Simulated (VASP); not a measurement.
Crystal: CaS.

```
CELL_PARAMETERS angstrom
0.00000 2.84300 2.84300
2.84300 0.00000 2.84300
2.84300 2.84300 0.00000
ATOMIC_POSITIONS crystal
Ca 0.00000 0.00000 0.00000
S 0.50000 0.50000 0.50000
```

Base run:

- Program: VASP 6.6.1
- Functional: PBE
- Potentials or basis: VASP PAW PBE potentials, release 64 (Ca_sv, S)
- Cutoff: 500 eV
- k mesh: 7 × 7 × 7
- Occupations: methfessel-paxton, width 0.005 eV
- Spin: no spin polarisation

Its results: band gap on the k mesh 2.41 eV (least direct gap 3.20 eV); pressure 1.0 GPa.

Q: The run is repeated on the same cell with these changes: functional from PBE to r2SCAN; cutoff from 500 eV to 550 eV; occupations from methfessel-paxton, width 0.005 eV to gaussian, width 0.05 eV. What comes out?

A: Band gap on the k mesh 2.86 eV (least direct gap 3.67 eV); pressure 0.6 GPa.

Caveats: an odd mesh through Γ misses points on the zone boundary, where band edges can lie; the PAW data sets were made with another functional, which shifts forces and pressure a little (at least some runs).

Wall time of the runs with 2 atoms in the input: PBE single point, 29 s; r2SCAN single point, 2 min. They ran on one MPI rank of Intel Xeon 8259CL. Launch command: `mpirun -np 1 vasp_std > vasp.out`. The times give a sense of scale, and aren't a controlled comparison. The hosts were shared with other jobs.
